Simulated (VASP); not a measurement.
Write the native input for VASP 6.6.1 that does the following.

| Item | Value |
| --- | --- |
| Task | single point |
| Functional | r2SCAN |
| Potentials or basis | VASP PAW PBE potentials, release 64 (Ta_sv_GW, N) |
| Cutoff | 770 eV |
| k mesh | 18 × 18 × 8 |
| Occupations | gaussian, width 0.1 eV |
| Spin | no spin polarisation |
| Dipole correction | no |
| Further INCAR settings | ALGO = Normal; EDIFF = 1e-06; NBANDS = 26 |

TaN:

```
Ta N
1.0
     3.11341    0.00000    0.00000
    -1.55670    2.69629    0.00000
     0.00000    0.00000    6.07582
Ta N
2 2
Direct
  0.33333 0.66667 0.03158
  0.66667 0.33333 0.53158
  0.33333 0.66667 0.35342
  0.66667 0.33333 0.85342
```

These files were run (other wordings do the same):

POSCAR

```
TaN
1.0
    3.1134073687      0.0000000000      0.0000000000
   -1.5567036844      2.6962898737      0.0000000000
    0.0000000000      0.0000000000      6.0758200991
Ta N
2 2
Direct
    0.3333333333      0.6666666667      0.0315759308
    0.6666666667      0.3333333333      0.5315759308
    0.3333333333      0.6666666667      0.3534240692
    0.6666666667      0.3333333333      0.8534240692
```

INCAR.step1

```
SYSTEM = TaN
ALGO = Normal
EDIFF = 1E-5
ENCUT = 770
GGA = PE
GGA_COMPAT = .False.
ISMEAR = 0
LASPH = .True.
LCHARG = .False.
LREAL = .False.
LWAVE = .True.
NBANDS = 26
NELM = 120
PREC = Accurate
SIGMA = 0.1
```

INCAR.step2

```
SYSTEM = TaN
ALGO = Normal
EDIFF = 1E-6
ENCUT = 770
GGA_COMPAT = .False.
ISIF = 2
ISMEAR = 0
ISTART = 1
LASPH = .True.
LCHARG = .True.
LELF = .True.
LMIXTAU = .True.
LREAL = .False.
LVHAR = .True.
LWAVE = .False.
METAGGA = R2SCAN
NBANDS = 26
NELM = 120
PREC = Accurate
SIGMA = 0.1
```

KPOINTS

```
k-points
0
Gamma
  18 18 8
  0 0 0
```

Potentials or basis: VASP PAW PBE potentials, release 64 (Ta_sv_GW, N).

Command:

```console
$ cat potpaw_PBE.64/Ta_sv_GW/POTCAR potpaw_PBE.64/N/POTCAR > POTCAR
$ cp INCAR.step1 INCAR
$ mpirun -np 1 vasp_std > vasp.out
$ cp INCAR.step2 INCAR
$ mpirun -np 1 vasp_std > vasp.out
```

Results of the run:

```
Pressure               : 4.2 GPa
Largest force          : 0.027 eV/Å
Band gap on the k mesh : zero (bands 18 and 19 overlap by 0.24 eV)
```

Caveat: the cell stands under pressure; the PAW data sets were made with another functional, which shifts forces and pressure a little; spin-orbit coupling is left out, which moves the levels of the heavy elements.

Wall time 12 min on 1 thread of Intel(R) Xeon(R) 6975P-C (Granite Rapids), on a shared host, peak memory 0.51 GiB.
